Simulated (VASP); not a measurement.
# CrO2 (P-3m1) in VASP: notebook

The runs below take CrO2 through single point, relaxation of cell and atoms, with PBE+D3(BJ).

Program: VASP 6.6.1. These are calculated values, not measurements. Logs are shortened: lines on timing, memory, paths and dates and some standing lists are left out, and cuts for length are marked.

### 1 The cell of the first run

The structure is trigonal, space group P-3m1 (No. 164). The conventional cell has a = 2.891 Å, b = 2.891 Å, c = 4.617 Å, α = 90.00°, β = 90.00°, γ = 120.00°. Cr (site symmetry -3m) has 6 O at 2.05 Å within 2.7 Å. O (site symmetry 3m) has 3 Cr at 2.05 Å and 12 O at 2.79 to 2.91 Å within 3.0 Å.

### 2 Single point, PBE+D3(BJ), collinear spin, ferromagnetic start

Contents of INCAR:

```
SYSTEM = CrO2
PREC     = Accurate       ! precision mode
ENCUT    = 520            ! plane-wave cutoff, eV
EDIFF    = 1E-6           ! SCF threshold, eV
ISMEAR   = 0              ! smearing method
SIGMA    = 0.1            ! smearing width, eV
LREAL    = .FALSE.        ! projectors in reciprocal space
LASPH    = .TRUE.         ! aspherical terms in the spheres
NELM     = 150            ! most SCF steps
ALGO     = Normal         ! electronic algorithm
ISIF     = 2              ! what is computed and relaxed
LWAVE    = .FALSE.        ! write WAVECAR
LCHARG   = .FALSE.        ! write CHGCAR
ISPIN    = 2              ! spin polarisation
MAGMOM   = 3 0 0          ! initial moments
LORBIT   = 11             ! projections on sites
LMAXMIX  = 4              ! l up to which the mixer works
GGA      = PE             ! functional
IVDW     = 12             ! dispersion correction
NBANDS   = 23             ! bands
```

Contents of KPOINTS:

```
Automatic mesh
0
G
  6 6 4
  0 0 0
```

Contents of POSCAR:

```
CrO2
1.0
    2.8905000000      0.0000000000      0.0000000000
   -1.4452500000      2.5032464300      0.0000000000
    0.0000000000      0.0000000000      4.6172468900
Cr O
1 2
Direct
    0.0000000000      0.0000000000      0.0000000000
    0.3333333300      0.6666666700      0.7421429900
    0.6666666700      0.3333333300      0.2578570100
```

Potentials or basis: VASP PAW PBE potentials, release 64 (Cr_pv, O).

Command:

```bash
$ cat potpaw_PBE.64/Cr_pv/POTCAR potpaw_PBE.64/O/POTCAR > POTCAR
$ mpirun -np 1 vasp_std > vasp.out
```

OUTCAR:

```text
SYSTEM = CrO2
   PREC = Accurate
   ENCUT = 520
   EDIFF = 1E-6
   ISMEAR = 0
   LREAL = .FALSE.
   LASPH = .TRUE.
   NELM = 150
   ISIF = 2
   ISPIN = 2
   LORBIT = 11
   GGA = PE
   IVDW = 12
 IVDW          = 12

 ion  position               nearest neighbor table
   1  0.000  0.000  0.000-   2 2.05   3 2.05   3 2.05   2 2.05   3 2.05   2 2.05
   2  0.333  0.667  0.742-   1 2.05   1 2.05   1 2.05
   3  0.667  0.333  0.258-   1 2.05   1 2.05   1 2.05

  LATTYP: Found a hexagonal cell.
 ALAT       =     2.8905000000
 C/A-ratio  =     1.5973869192

  Lattice vectors:

 A1 = (   2.8905000000,   0.0000000000,   0.0000000000)
 A2 = (  -1.4452500000,   2.5032464300,   0.0000000000)
 A3 = (   0.0000000000,   0.0000000000,   4.6172468900)

Analysis of symmetry for initial positions (statically):
=====================================================================
 Subroutine PRICEL returns:
 Original cell was already a primitive cell.

 Routine SETGRP: Setting up the symmetry group for a
 hexagonal supercell.

 Subroutine GETGRP returns: Found 12 space group operations
 (whereof 12 operations were pure point group operations)
 out of a pool of 24 trial point group operations.

The static configuration has the point symmetry D_3d.

Analysis of symmetry for dynamics (positions and initial velocities):
=====================================================================
 Subroutine PRICEL returns:
 Original cell was already a primitive cell.

 Routine SETGRP: Setting up the symmetry group for a
 hexagonal supercell.

 Subroutine GETGRP returns: Found 12 space group operations
 (whereof 12 operations were pure point group operations)
 out of a pool of 24 trial point group operations.

The dynamic configuration has the point symmetry D_3d.

Analysis of structural, dynamic, and magnetic symmetry:
=====================================================================
 Subroutine PRICEL returns:
 Original cell was already a primitive cell.

 Routine SETGRP: Setting up the symmetry group for a
 hexagonal supercell.

 Subroutine GETGRP returns: Found 12 space group operations
 (whereof 12 operations were pure point group operations)
 out of a pool of 24 trial point group operations.

The overall configuration has the point symmetry D_3d.

 Subroutine INISYM returns: Found 12 space group operations
 (whereof 12 operations are pure point group operations),
 and found     1 'primitive' translations

----------------------------------------------------------------------------------------

                                     Primitive cell

  volume of cell :      33.4087

  direct lattice vectors                    reciprocal lattice vectors
     2.890500000  0.000000000  0.000000000     0.345960906  0.199740622  0.000000000
    -1.445250000  2.503246430  0.000000000     0.000000000  0.399481245  0.000000000
     0.000000000  0.000000000  4.617246890     0.000000000  0.000000000  0.216579278

  length of vectors
     2.890500000  2.890500000  4.617246890     0.399481245  0.399481245  0.216579278

  position of ions in fractional coordinates (direct lattice)
     0.000000000  0.000000000  0.000000000
     0.333333330  0.666666670  0.742142990
     0.666666670  0.333333330  0.257857010

  ion indices of the primitive-cell ions
   primitive index   ion index
                 1           1
                 2           2
                 3           3

----------------------------------------------------------------------------------------

 KPOINTS: Automatic mesh

Automatic generation of k-mesh.
 Grid dimensions read from file:
 generate k-points for:    6    6    4

 Generating k-lattice:

  Cartesian coordinates                     Fractional coordinates (reciprocal lattice)
     0.057660151  0.033290104  0.000000000     0.166666667 -0.000000000  0.000000000
     0.000000000  0.066580207  0.000000000     0.000000000  0.166666667  0.000000000
     0.000000000  0.000000000  0.054144820     0.000000000  0.000000000  0.250000000

  Length of vectors
     0.066580207  0.066580207  0.054144820

  Shift w.r.t. Gamma in fractional coordinates (k-lattice)
     0.000000000  0.000000000  0.000000000

 Subroutine IBZKPT returns following result:
 ===========================================

 Found     24 irreducible k-points:

 Following reciprocal coordinates:
            Coordinates               Weight
  0.000000  0.000000  0.000000      1.000000
  0.166667  0.000000  0.000000      6.000000
  0.333333  0.000000  0.000000      6.000000
  0.500000  0.000000  0.000000      3.000000
  0.166667  0.166667  0.000000      6.000000
  0.333333  0.166667  0.000000     12.000000
[... 16 lines left out ...]
  0.333333  0.166667  0.500000     12.000000
  0.333333  0.333333  0.500000      2.000000
   k-points           NKPTS =     24   k-points in BZ     NKDIM =     24   number of bands    NBANDS=     23
   number of dos      NEDOS =    301   number of ions     NIONS =      3
   total plane-waves  NPLWV =  20736
   dimension x,y,z NGX =    24 NGY =   24 NGZ =   36
   dimension x,y,z NGXF=    48 NGYF=   48 NGZF=   72
   ions per type =               1   2
   NGX,Y,Z   is equivalent  to a cutoff of  13.80, 13.80, 12.96 a.u.
   NGXF,Y,Z  is equivalent  to a cutoff of  27.61, 27.61, 25.92 a.u.
 SYSTEM =  CrO2
   PREC   = accura    normal or accurate (medium, high low for compatibility)
   ISTART =      0    job   : 0-new  1-cont  2-samecut
   ICHARG =      2    charge: 1-file 2-atom 10-const
   ISPIN  =      2    spin polarized calculation?
   LNONCOLLINEAR =      F non collinear calculations
   LSORBIT =      F    spin-orbit coupling
   LASPH  =      T    aspherical Exc in radial PAW
   ENCUT  =  520.0 eV  38.22 Ry    6.18 a.u.   5.37  5.37  8.59*2*pi/ulx,y,z
   NELM   =    150;   NELMIN=  2; NELMDL= -5     # of ELM steps
   EDIFF  = 0.1E-05   stopping-criterion for ELM
   LREAL  =      F    real-space projection
   EDIFFG = 0.1E-04   stopping-criterion for IOM
   NSW    =      0    number of steps for IOM
   IBRION =     -1    ionic relax: 0-MD 1-quasi-New 2-CG
   NFREE  =      0    steps in history (QN), initial steepest desc. (CG)
   ISIF   =      2    stress and relaxation
   ISYM   =      2    0-nonsym 1-usesym 2-fastsym
   POTIM  = 0.5000    time-step for ionic-motion
   TEBEG  =    0.0;   TEEND  =   0.0 temperature during run
   PSTRESS=    0.0 pullay stress
   NELECT =      24.0000    total number of electrons
   NUPDOWN=      -1.0000    fix difference up-down
   EMIN   =  10.00;   EMAX   =-10.00  energy-range for DOS
   EFERMI =   0.00;   METHOD = LEGACY
   ISMEAR =     0;   SIGMA  =   0.10  broadening in eV -4-tet -1-fermi 0-gaus
   EFERMI_NEDOS =   21; number of points for ismear=-14 and -15
   IALGO  =     38    algorithm
   IMIX   =      4    mixing-type and parameters
     AMIX     =   0.40;   BMIX     =  1.00
     AMIX_MAG =   1.60;   BMIX_MAG =  1.00
  volume/ion in A,a.u.               =      11.14        75.15
  Fermi-wavevector in a.u.,A,eV,Ry     =   1.466196  2.770709 29.248861  2.149731
  Thomas-Fermi vector in A             =   2.581962
   LORBIT       =     11    0 simple, 1 ext, 2 COOP (PROOUT), +10 PAW based schemes
   GGA     = PE    functional components
   LHFCALC =     F    Hartree Fock is set to
   AEXX    =    0.0000 exact exchange contribution
   IVDW    =    12    specifies the selected vdW correction
   LEPSILON=     F    determine dielectric tensor
   LRPA    =     F    only Hartree local field effects (RPA)
 spin polarized calculation
 Gauss-broadening in eV      SIGMA  =   0.10
  energy-cutoff  :      520.00
  volume of cell :       33.41
 maximum number of plane-waves:       929
 NGX is ok and might be reduce to    24

 number of electron      23.9999991 magnetization       1.9999844

 Free energy of the ion-electron system (eV)
  ---------------------------------------------------
  ext. energy  EPLUGINS =         0.00000000
  ---------------------------------------------------
  free energy    TOTEN  =       -23.74520093 eV

  energy without entropy =      -23.73433745  energy(sigma->0) =      -23.73976919

 E-fermi :   3.4148     XC(G=0): -11.0450

 val. band max:        3.3916391945   @ k =   0.1667   0.0000   0.0000
 cond. band min:       3.4515006513   @ k =   0.3333   0.3333   0.2500
 fundamental gap:      0.0598614569
 Fermi energy:         3.4147558815

 spin component 1

 k-point     1 :       0.0000    0.0000    0.0000
  band No.  band energies     occupation
      1     -41.2547      1.00000
      2     -41.1180      1.00000
      3     -41.1180      1.00000
      4     -14.9954      1.00000
      5     -13.5059      1.00000
      6      -2.2904      1.00000
[... 15 lines left out ...]
     22      23.1966      0.00000
     23      25.5340      0.00000
[... 574 lines left out ...]
  band No.  band energies     occupation
      1     -41.2591      1.00000
      2     -41.2591      1.00000
      3     -41.2138      1.00000
      4     -13.5744      1.00000
      5     -13.5744      1.00000
      6      -1.3574      1.00000
[... 15 lines left out ...]
     22      20.1852      0.00000
     23      20.1852      0.00000
 Fermi energy:         3.4147558815

 spin component 2

 k-point     1 :       0.0000    0.0000    0.0000
  band No.  band energies     occupation
      1     -39.0717      1.00000
      2     -38.7982      1.00000
      3     -38.7982      1.00000
      4     -15.0952      1.00000
      5     -13.6598      1.00000
      6      -1.9312      1.00000
[... 15 lines left out ...]
     22      23.7719      0.00000
     23      26.1057      0.00000
[... 575 lines left out ...]
      1     -39.0234      1.00000
      2     -38.9553      1.00000
      3     -38.9553      1.00000
      4     -13.7218      1.00000
      5     -13.7218      1.00000
      6      -1.0025      1.00000
[... 15 lines left out ...]
     22      20.1575      0.00000
     23      20.1575      0.00000

------------------------ aborting loop because EDIFF is reached ----------------------------------------

 Edisp (eV)   -0.47101

 E8    (eV) :    -0.1673

  FORCE on cell =-STRESS in cart. coord.  units (eV):
  Direction    XX          YY          ZZ          XY          YZ          ZX
  --------------------------------------------------------------------------------------
  -------------------------------------------------------------------------------------
  Total      -4.08737    -4.08737    -8.10730    -0.00000     0.00000    -0.00000
  in kB    -196.01732  -196.01732  -388.80087    -0.00000     0.00000    -0.00000
  external pressure =     -260.28 kB  Pullay stress =        0.00 kB

 VOLUME and BASIS-vectors are now :
 -----------------------------------------------------------------------------
  energy-cutoff  :      520.00
  volume of cell :       33.41
      direct lattice vectors                 reciprocal lattice vectors
     2.890500000  0.000000000  0.000000000     0.345960906  0.199740622  0.000000000
    -1.445250000  2.503246430  0.000000000     0.000000000  0.399481245  0.000000000
     0.000000000  0.000000000  4.617246890     0.000000000  0.000000000  0.216579278

 POSITION                                       TOTAL-FORCE (eV/Angst)
 -----------------------------------------------------------------------------------
      0.00000      0.00000      0.00000        -0.000000      0.000000      0.000000
     -0.00000      1.66883      3.42666         0.000000     -0.000000      3.604490
      1.44525      0.83442      1.19059        -0.000000      0.000000     -3.604490
 -----------------------------------------------------------------------------------
    total drift:                               -0.000000      0.000000     -0.000000

  FREE ENERGIE OF THE ION-ELECTRON SYSTEM (eV)
  ---------------------------------------------------
  free  energy   TOTEN  =       -24.2162123904 eV

  energy  without entropy=      -24.2053489077  energy(sigma->0) =      -24.21078065

 total charge

# of ion       s       p       d       tot
------------------------------------------
    1        0.302   6.330   3.912  10.544
    2        1.590   3.290   0.000   4.880
    3        1.590   3.290   0.000   4.880
--------------------------------------------------
tot          3.482  12.911   3.912  20.305

 magnetization (x)

# of ion       s       p       d       tot
------------------------------------------
    1        0.022   0.017   2.100   2.139
    2        0.000  -0.095   0.000  -0.095
    3        0.000  -0.095   0.000  -0.095
--------------------------------------------------
tot          0.023  -0.173   2.100   1.949
```

Wall time 31 s (1 thread of Intel Xeon Platinum 8259CL at 2.50GHz (Skylake/Cascade Lake), shared host); peak memory 0.19 GiB.

What came out:

```yaml
Free_energy: -24.2162 eV
Pressure: -26.0 GPa
Largest_force: 3.604 eV/Å
Band_gap_on_the_k_mesh: zero (filled and empty bands overlap)
Net_moment: 2.00 μB per cell
Site_moments: Cr +2.14; O -0.10 μB
Valence_electrons_inside_the_program's_atomic_spheres: Cr 10.54; O 4.88
Dispersion_energy_per_atom: -0.157 eV
```

Forces in eV/Å, atoms in the order of the input:
```
Cr   0.000  0.000  0.000
O    0.000  0.000  3.604
O    0.000  0.000 -3.604
```

Caveat: the k points lie up to 0.42 Å⁻¹ apart; an empty level that is flat over the whole mesh can mark a ghost state of the potentials, or a narrow d or f band; a cell with one magnetic atom can't hold antiferromagnetic order, which such compounds often take; semilocal functionals often make such compounds metallic where correlation or magnetic order opens a gap, which also shifts bond lengths; forces of over 1 eV/Å act on the atoms, so gaps and moduli don't describe the material at rest.

[end of part 1 of 3]

The gap in the log of VASP goes by the Fermi energy; the results here count the filled bands.